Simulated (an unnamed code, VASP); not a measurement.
# One calculation of AlFe3, two programs

INCAR

```
PREC = Accurate
ENCUT = 520
EDIFF = 1E-6
ISMEAR = -1
SIGMA = 0.05
LREAL = F
LASPH = T
NELM = 150
ALGO = Fast
ISIF = 2
LWAVE = F
LCHARG = F
ISPIN = 2
MAGMOM = 3 3 3 0
LORBIT = 11
LMAXMIX = 4
GGA = PS
NBANDS = 26
```

KPOINTS

```
Automatic mesh
0
Gamma
  8 8 8
```

The input POSCAR:

```
AlFe3
1.0
    0.0000000000      2.8871421494      2.8871421494
    2.8871421494      0.0000000000      2.8871421494
    2.8871421494      2.8871421494      0.0000000000
Fe Al
3 1
Direct
    0.7500000000      0.7500000000      0.7500000000
    0.2500000000      0.2500000000      0.2500000000
    0.5000000000      0.5000000000      0.5000000000
    0.0000000000      0.0000000000      0.0000000000
```

Contents of input.yaml:

```yaml
crystal:
  lattice:
    - [0.0, 2.8871421494, 2.8871421494]
    - [2.8871421494, 0.0, 2.8871421494]
    - [2.8871421494, 2.8871421494, 0.0]
  atoms:
    - { symbol: Fe, position: [0.75, 0.75, 0.75], spin: 3.0 }
    - { symbol: Fe, position: [0.25, 0.25, 0.25], spin: 3.0 }
    - { symbol: Fe, position: [0.5, 0.5, 0.5], spin: 3.0 }
    - { symbol: Al, position: [0.0, 0.0, 0.0] }
kpoints:
  mp_grid: { grid: [8, 8, 8] }
scf:
  occupations: { method: fermi_dirac, width: 0.05 }
hamiltonian:
  xc: pbesol
  pseudopotentials: { kind: all_electron, lapw: { basis_error: 0.001 } }
magnetization:
  spin_polarized: true
output:
  forces: true
  stress: true
  eigenvalues: true
  populations: true
```

Alike in both runs: task single point; functional PBEsol; k mesh 8 × 8 × 8; occupations fermi-dirac, width 0.05 eV; collinear spin.

```csv
,VASP,unnamed code
version,VASP 6.6.1,unnamed code
potentials or method,"VASP PAW PBE potentials, release 64 (Fe, Al), cutoff 520 eV","all-electron LAPW, scalar-relativistic"
```

```tsv
	VASP	unnamed code	unnamed code less VASP
gap on the k mesh at the Fermi level (eV)	none	none	-
pressure (GPa)	-9.7	-9.9	-0.20
net moment per atom (μB)	1.51	1.51	-0.001
size of the moment on the site where the two differ most (μB)	0.06	0.11	+0.049
```

VASP's potentials were made for PBE, not for PBEsol. Site moments also hang on the region over which each program counts them. A gap of «none» marks a metal or a gap that the smearing closes. The unnamed code ran all-electron here, and VASP with PAW potentials.

Time and hardware:

- unnamed code: 20 s of wall time on 4 threads of an Arm Neoverse V1, started by `dft run input.yaml --threads 4 --pin off --max-ram 12288MiB --backend cpu --events-out ev --progress --plain --runs-dir out`.

Each time is that of a single run on a shared host, so it is rough. A run may also have computed things that aren't shown. The unnamed code was a development build. These times show the scale of the cost.
